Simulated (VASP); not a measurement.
# KMgF3 (Pm-3m) in VASP: notebook, part 3 of 3

VASP 6.6.1. Earlier steps stand in the parts before.

## 5. Single point, PBEsol

This run uses another cell than the first one, of 12.72 Å³/atom.

Contents of INCAR:

```
PREC = Accurate ; ENCUT = 520
EDIFF = 1E-7 ; ISMEAR = -1
SIGMA = 0.02 ; LREAL = F
LASPH = T ; NELM = 60
ALGO = Normal ; ISIF = 2
LWAVE = F ; LCHARG = T
GGA = PS ; LELF = T
LVHAR = T ; NBANDS = 24
```

Contents of KPOINTS:

```
regular mesh
0
Gamma
  6 6 6
```

Contents of POSCAR:

```
KMgF3
1.0
    3.9916960227      0.0000000000      0.0000000000
    0.0000000000      3.9916960227      0.0000000000
    0.0000000000      0.0000000000      3.9916960227
K Mg F
1 1 3
Direct
    0.5000000000      0.5000000000      0.5000000000
    0.0000000000      0.0000000000      0.0000000000
    0.5000000000      0.0000000000      0.0000000000
    0.0000000000      0.5000000000      0.0000000000
    0.0000000000      0.0000000000      0.5000000000
```

Potentials or basis: VASP PAW PBE potentials, release 64 (K_sv, Mg, F).

Run with:

```
$ cat potpaw_PBE.64/K_sv/POTCAR potpaw_PBE.64/Mg/POTCAR potpaw_PBE.64/F/POTCAR > POTCAR
$ mpirun -np 1 vasp_std > vasp.out
```

OUTCAR:

```text
PREC = Accurate
   ENCUT = 520
   EDIFF = 1E-7
   ISMEAR = -1
   LREAL = F
   LASPH = T
   NELM = 60
   ISIF = 2
   GGA = PS

 ion  position               nearest neighbor table
   1  0.500  0.500  0.500-   3 2.82   4 2.82   5 2.82   3 2.82   4 2.82   3 2.82   5 2.82   3 2.82
                             4 2.82   5 2.82   4 2.82   5 2.82   2 3.46   2 3.46   2 3.46   2 3.46
   2  0.000  0.000  0.000-   3 2.00   4 2.00   5 2.00   5 2.00   4 2.00   3 2.00   1 3.46   1 3.46
                             1 3.46   1 3.46   1 3.46   1 3.46   1 3.46   1 3.46
   3  0.500  0.000  0.000-   2 2.00   2 2.00   1 2.82   1 2.82   1 2.82   1 2.82
   4  0.000  0.500  0.000-   2 2.00   2 2.00   1 2.82   1 2.82   1 2.82   1 2.82
   5  0.000  0.000  0.500-   2 2.00   2 2.00   1 2.82   1 2.82   1 2.82   1 2.82

  LATTYP: Found a simple cubic cell.
 ALAT       =     3.9916960227

  Lattice vectors:

 A1 = (   3.9916960227,   0.0000000000,   0.0000000000)
 A2 = (   0.0000000000,   3.9916960227,   0.0000000000)
 A3 = (   0.0000000000,   0.0000000000,   3.9916960227)

Analysis of symmetry for initial positions (statically):
=====================================================================
 Subroutine PRICEL returns:
 Original cell was already a primitive cell.

 Routine SETGRP: Setting up the symmetry group for a
 simple cubic supercell.

 Subroutine GETGRP returns: Found 48 space group operations
 (whereof 48 operations were pure point group operations)
 out of a pool of 48 trial point group operations.

The static configuration has the point symmetry O_h .

Analysis of symmetry for dynamics (positions and initial velocities):
=====================================================================
 Subroutine PRICEL returns:
 Original cell was already a primitive cell.

 Routine SETGRP: Setting up the symmetry group for a
 simple cubic supercell.

 Subroutine GETGRP returns: Found 48 space group operations
 (whereof 48 operations were pure point group operations)
 out of a pool of 48 trial point group operations.

The dynamic configuration has the point symmetry O_h .

 Subroutine INISYM returns: Found 48 space group operations
 (whereof 48 operations are pure point group operations),
 and found     1 'primitive' translations

----------------------------------------------------------------------------------------

                                     Primitive cell

  volume of cell :      63.6022

  direct lattice vectors                    reciprocal lattice vectors
     3.991696023  0.000000000  0.000000000     0.250520078  0.000000000  0.000000000
     0.000000000  3.991696023  0.000000000     0.000000000  0.250520078  0.000000000
     0.000000000  0.000000000  3.991696023     0.000000000  0.000000000  0.250520078

  length of vectors
     3.991696023  3.991696023  3.991696023     0.250520078  0.250520078  0.250520078

  position of ions in fractional coordinates (direct lattice)
     0.500000000  0.500000000  0.500000000
     0.000000000  0.000000000  0.000000000
     0.500000000  0.000000000  0.000000000
     0.000000000  0.500000000  0.000000000
     0.000000000  0.000000000  0.500000000

  ion indices of the primitive-cell ions
   primitive index   ion index
                 1           1
                 2           2
                 3           3
[... 27 lines left out ...]
 Found     20 irreducible k-points:

 Following reciprocal coordinates:
            Coordinates               Weight
  0.000000  0.000000  0.000000      1.000000
  0.166667  0.000000  0.000000      6.000000
  0.333333  0.000000  0.000000      6.000000
  0.500000  0.000000  0.000000      3.000000
  0.166667  0.166667  0.000000     12.000000
  0.333333  0.166667  0.000000     24.000000
[... 12 lines left out ...]
  0.500000  0.500000  0.333333      6.000000
  0.500000  0.500000  0.500000      1.000000
   k-points           NKPTS =     20   k-points in BZ     NKDIM =     20   number of bands    NBANDS=     24
   number of dos      NEDOS =    301   number of ions     NIONS =      5
   total plane-waves  NPLWV =  27000
   dimension x,y,z NGX =    30 NGY =   30 NGZ =   30
   dimension x,y,z NGXF=    60 NGYF=   60 NGZF=   60
   ions per type =               1   1   3
   NGX,Y,Z   is equivalent  to a cutoff of  12.49, 12.49, 12.49 a.u.
   NGXF,Y,Z  is equivalent  to a cutoff of  24.99, 24.99, 24.99 a.u.
 SYSTEM =  unknown system
   PREC   = accura    normal or accurate (medium, high low for compatibility)
   ISTART =      0    job   : 0-new  1-cont  2-samecut
   ICHARG =      2    charge: 1-file 2-atom 10-const
   ISPIN  =      1    spin polarized calculation?
   LNONCOLLINEAR =      F non collinear calculations
   LSORBIT =      F    spin-orbit coupling
   LASPH  =      T    aspherical Exc in radial PAW
   ENCUT  =  520.0 eV  38.22 Ry    6.18 a.u.   7.42  7.42  7.42*2*pi/ulx,y,z
   NELM   =     60;   NELMIN=  2; NELMDL= -5     # of ELM steps
   EDIFF  = 0.1E-06   stopping-criterion for ELM
   LREAL  =      F    real-space projection
   EDIFFG = 0.1E-05   stopping-criterion for IOM
   NSW    =      0    number of steps for IOM
   IBRION =     -1    ionic relax: 0-MD 1-quasi-New 2-CG
   NFREE  =      0    steps in history (QN), initial steepest desc. (CG)
   ISIF   =      2    stress and relaxation
   ISYM   =      2    0-nonsym 1-usesym 2-fastsym
   POTIM  = 0.5000    time-step for ionic-motion
   TEBEG  =    0.0;   TEEND  =   0.0 temperature during run
   PSTRESS=    0.0 pullay stress
   NELECT =      32.0000    total number of electrons
   NUPDOWN=      -1.0000    fix difference up-down
   EMIN   =  10.00;   EMAX   =-10.00  energy-range for DOS
   EFERMI =   0.00;   METHOD = LEGACY
   ISMEAR =    -1;   SIGMA  =   0.02  broadening in eV -4-tet -1-fermi 0-gaus
   EFERMI_NEDOS =   21; number of points for ismear=-14 and -15
   IALGO  =     38    algorithm
   IMIX   =      4    mixing-type and parameters
     AMIX     =   0.40;   BMIX     =  1.00
     AMIX_MAG =   1.60;   BMIX_MAG =  1.00
  volume/ion in A,a.u.               =      12.72        85.84
  Fermi-wavevector in a.u.,A,eV,Ry     =   1.302069  2.460554 23.067099  1.695384
  Thomas-Fermi vector in A             =   2.433161
   LORBIT       =      0    0 simple, 1 ext, 2 COOP (PROOUT), +10 PAW based schemes
   GGA     = PS    functional components
   LHFCALC =     F    Hartree Fock is set to
   AEXX    =    0.0000 exact exchange contribution
   IVDW    =     0    specifies the selected vdW correction
   LEPSILON=     F    determine dielectric tensor
   LRPA    =     F    only Hartree local field effects (RPA)
 non-spin polarized calculation
  energy-cutoff  :      520.00
  volume of cell :       63.60
 maximum number of plane-waves:      1743
 NGX is ok and might be reduce to    30

 number of electron      31.9999958 magnetization

 Free energy of the ion-electron system (eV)
  ---------------------------------------------------
  ext. energy  EPLUGINS =         0.00000000
  ---------------------------------------------------
  free energy    TOTEN  =       -25.26304660 eV

  energy without entropy =      -25.26304660  energy(sigma->0) =      -25.26304660

 E-fermi :  -1.1832     XC(G=0):  -9.9222

 val. band max:       -1.7284095235   @ k =   0.5000   0.5000   0.5000
 cond. band min:       5.3624088910   @ k =   0.0000   0.0000   0.0000
 fundamental gap:      7.0908184145
 Fermi energy:        -1.1831825017

 k-point     1 :       0.0000    0.0000    0.0000
  band No.  band energies     occupation
      1     -27.2136      2.00000
      2     -21.7281      2.00000
      3     -21.0646      2.00000
      4     -21.0646      2.00000
      5     -10.7776      2.00000
      6     -10.7776      2.00000
[... 529 lines left out ...]
     23      13.1807      0.00000
     24      13.1807      0.00000

------------------------ aborting loop because EDIFF is reached ----------------------------------------

  FORCE on cell =-STRESS in cart. coord.  units (eV):
  Direction    XX          YY          ZZ          XY          YZ          ZX
  --------------------------------------------------------------------------------------
  -------------------------------------------------------------------------------------
  Total       -0.1564337     -0.1564337     -0.1564337      0.0000000      0.0000000     -0.0000000
  in kB       -3.9406568     -3.9406568     -3.9406568      0.0000000      0.0000000     -0.0000000
  external PRESSURE =      -3.9406568 kB  Pullay stress =       0.0000000 kB

 VOLUME and BASIS-vectors are now :
 -----------------------------------------------------------------------------
  energy-cutoff  :      520.00
  volume of cell :       63.60
      direct lattice vectors                 reciprocal lattice vectors
     3.991696023  0.000000000  0.000000000     0.250520078  0.000000000  0.000000000
     0.000000000  3.991696023  0.000000000     0.000000000  0.250520078  0.000000000
     0.000000000  0.000000000  3.991696023     0.000000000  0.000000000  0.250520078

 POSITION                                       TOTAL-FORCE (eV/Angst)
 -----------------------------------------------------------------------------------
      1.99585      1.99585      1.99585         0.000000      0.000000      0.000000
      0.00000      0.00000      0.00000         0.000000      0.000000      0.000000
      1.99585      0.00000      0.00000         0.000000      0.000000      0.000000
      0.00000      1.99585      0.00000         0.000000      0.000000      0.000000
      0.00000      0.00000      1.99585         0.000000      0.000000      0.000000
 -----------------------------------------------------------------------------------
    total drift:                                0.000000     -0.000000      0.000000

  FREE ENERGIE OF THE ION-ELECTRON SYSTEM (eV)
  ---------------------------------------------------
  free  energy   TOTEN  =       -25.2630465978 eV

  energy  without entropy=      -25.2630465978  energy(sigma->0) =      -25.26304660
```

Wall time 32 s (1 thread of Intel Xeon Platinum 8259CL at 2.50GHz (Skylake/Cascade Lake), shared host); peak memory 0.18 GiB.

What came out:

| Item | Value |
| --- | --- |
| Free energy | -25.2630 eV |
| Pressure | -0.4 GPa |
| Band gap on the k mesh | 7.09 eV (least direct gap 7.42 eV) |

Caveat: the PAW data sets were made with another functional, which shifts forces and pressure a little. As with any semilocal functional, this PBEsol gap is likely too small.

## 6. The runs side by side

```csv
level,potentials or basis,cell,smearing,gap on the mesh (eV),pressure (GPa)
LDA,"VASP PAW LDA potentials, release 64 (K_sv, Mg, F)","a = 3.908 Å, 5 atoms",fermi-dirac 0.02 eV,7.42,-0.8
PBE,"VASP PAW PBE potentials, release 64 (K_sv, Mg, F)","a = 3.980 Å, 5 atoms",fermi-dirac 0.02 eV,7.34,3.7
LDA,"VASP PAW LDA potentials, release 64 (K_sv, Mg, F)","a = 3.980 Å, 5 atoms",gaussian 0.01 eV,6.99,-5.0
PBEsol,"VASP PAW PBE potentials, release 64 (K_sv, Mg, F)","a = 3.992 Å, 5 atoms",fermi-dirac 0.02 eV,7.09,-0.4
```

Alike in all rows: task single point; no spin polarisation; k mesh 6 × 6 × 6; cutoff (eV) 520.

Caveats: the cell stands under pressure (at least some runs); the cell stands under tension (at least some runs); the PAW data sets were made with another functional, which shifts forces and pressure a little (at least some runs).

Absolute energies hang on the potentials; compare differences alone.
